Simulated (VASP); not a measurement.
Set up this calculation in VASP 6.6.1, as the native input.

```
Task                   : single point
Functional             : PBE
Potentials or basis    : VASP PAW PBE potentials, release 64 (Zn, Tl_d)
Cutoff                 : 500 eV
k mesh                 : 3 × 3 × 3
Occupations            : gaussian, width 0.2 eV
Spin                   : no spin polarisation
Dipole correction      : no
Further INCAR settings : ALGO = Normal; EDIFF = 1e-06; NBANDS = 47
```

The structure of Tl2Zn lies in POSCAR:

```
Tl2Zn
1.0
    0.0000000000      4.6921097200      4.6921097200
    4.6921097200      0.0000000000      4.6921097200
    4.6921097200      4.6921097200      0.0000000000
Zn Tl
2 4
Direct
    0.7500000000      0.7500000000      0.7500000000
    0.5000000000      0.5000000000      0.5000000000
    0.1250000000      0.1250000000      0.6250000000
    0.1250000000      0.6250000000      0.1250000000
    0.1250000000      0.1250000000      0.1250000000
    0.6250000000      0.1250000000      0.1250000000
```

The cell was generated, and may not be a known phase.

One way to write it, as run:

INCAR

```
SYSTEM = Tl2Zn
PREC     = Accurate       ! precision mode
ENCUT    = 500            ! plane-wave cutoff, eV
EDIFF    = 1E-6           ! SCF threshold, eV
ISMEAR   = 0              ! smearing method
SIGMA    = 0.2            ! smearing width, eV
LREAL    = .False.        ! projectors in reciprocal space
LASPH    = .True.         ! aspherical terms in the spheres
NELM     = 120            ! most SCF steps
ALGO     = Normal         ! electronic algorithm
ISIF     = 2              ! what is computed and relaxed
LWAVE    = .False.        ! write WAVECAR
LCHARG   = .True.         ! write CHGCAR
GGA      = PE             ! functional
LELF     = .True.         ! ELF
LVHAR    = .True.       
NBANDS   = 47             ! bands
GGA_COMPAT= .False.
```

KPOINTS

```
regular mesh
0
Gamma
  3 3 3
  0 0 0
```

Potentials or basis: VASP PAW PBE potentials, release 64 (Zn, Tl_d).

Command:

```sh
$ cat potpaw_PBE.64/Zn/POTCAR potpaw_PBE.64/Tl_d/POTCAR > POTCAR
$ mpirun -np 1 vasp_std > vasp.out
```

Results of the run:

The pressure is -0.6 GPa. The band gap on the k mesh is zero (bands 38 and 39 overlap by 1.31 eV).

Caveat: the k points lie up to 0.39 Å⁻¹ apart, too coarse for converged energies and pressures of a metal; spin-orbit coupling is left out, which moves the levels of the heavy elements.

Run time: 65 s on 1 thread of Intel Xeon 8481C, with other jobs on the host, peak memory 0.32 GiB.
